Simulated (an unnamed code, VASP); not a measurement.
**Two plane-wave programs on MoS2**

File POSCAR:

```
MoS2
1.0
    1.6031059165      0.9255536324      6.5403263336
   -1.6031059165      0.9255536324      6.5403263336
    0.0000000000     -1.8511072649      6.5403263336
Mo S
1 2
Direct
    0.0001059275      0.0001059275      0.0001059275
    0.2538110195      0.2538110195      0.2538110195
    0.4130830530      0.4130830530      0.4130830530
```

The input INCAR.step1:

```
SYSTEM = MoS2
PREC     = Accurate       ! precision mode
ENCUT    = 520            ! plane-wave cutoff, eV
ISMEAR   = 0              ! smearing method
SIGMA    = 0.01           ! smearing width, eV
LREAL    = .False.        ! projectors in reciprocal space
LASPH    = .True.         ! aspherical terms in the spheres
NELM     = 100            ! most SCF steps
GGA      = PE             ! functional
ALGO     = Normal         ! electronic algorithm
EDIFF    = 1E-4           ! SCF threshold, eV
LWAVE    = .True.         ! write WAVECAR
LCHARG   = .False.        ! write CHGCAR
```

Contents of INCAR.step2:

```
SYSTEM = MoS2
PREC     = Accurate       ! precision mode
ENCUT    = 520            ! plane-wave cutoff, eV
EDIFF    = 1E-6           ! SCF threshold, eV
ISMEAR   = 0              ! smearing method
SIGMA    = 0.01           ! smearing width, eV
LREAL    = .False.        ! projectors in reciprocal space
LASPH    = .True.         ! aspherical terms in the spheres
NELM     = 100            ! most SCF steps
ALGO     = Normal         ! electronic algorithm
ISIF     = 2              ! what is computed and relaxed
LWAVE    = .False.        ! write WAVECAR
LCHARG   = .False.        ! write CHGCAR
METAGGA  = R2SCAN         ! meta-GGA
LMIXTAU  = .True.       
IBRION   = 2              ! ionic algorithm
NSW      = 100            ! ionic steps
EDIFFG   = -0.002         ! ionic threshold
ISTART   = 1
```

The input KPOINTS:

```
Automatic mesh
0
Gamma
  8 8 8
  0 0 0
```

Input for the unnamed code:

```yaml
crystal:
  lattice:
    - [1.60310591651, 0.92555363244, 6.54032633355]
    - [-1.60310591651, 0.92555363244, 6.54032633355]
    - [0.0, -1.85110726487, 6.54032633355]
  atoms:
    - { symbol: Mo, position: [0.000105927546, 0.000105927546, 0.000105927546] }
    - { symbol: S, position: [0.253811019468, 0.253811019468, 0.253811019468] }
    - { symbol: S, position: [0.413083052986, 0.413083052986, 0.413083052986] }
kpoints:
  mp_grid: { grid: [8, 8, 8] }
scf:
  occupations: { method: fixed }
hamiltonian:
  xc: r2scan
  pseudopotentials: { kind: paw }
relax:
  f_tol: 0.002
  max_steps: 80
output:
  forces: true
  stress: true
  write_density: true
  write_potential: true
  elf: true
  volumetric_format: npy
```

Change from the starting cell: volume scaled by 1.020, atoms relaxed by PAW.

Alike in both runs: task relaxation of the atoms; functional r2SCAN; k mesh 8 × 8 × 8; no spin polarisation.

|  | VASP | unnamed code |
| --- | --- | --- |
| version | VASP 6.6.1 | unnamed code |
| potentials or method | VASP PAW PBE potentials, release 64 (Mo_sv, S) | PAW with the unnamed code's default frozen-core files, scalar-relativistic |
| plane-wave cutoff (eV) | 520 | 500 |
| occupations | gaussian, width 0.01 eV | fixed |
| valence electrons in the cell | 26 | 26 |

```csv
,VASP,unnamed code,unnamed code less VASP
"gap on the k mesh at the Fermi level, each at its own relaxed structure (eV)",1.24,1.22,-0.019
```

VASP's potentials were made for PBE, not for r2SCAN. The unnamed code's warnings: stress scf threshold loose.

Run times:

- unnamed code: 34 s of wall time on 2 threads of an Arm Neoverse V2, started by `dft run input.yaml --threads 2 --pin off --max-ram 6144MiB --backend cpu --events-out ev --progress --plain --runs-dir out`.

Each time is that of a single run on a host shared with other jobs, which can slow it. The unnamed code's time covers its whole relaxation, of 4 steps. The unnamed code was a development build.
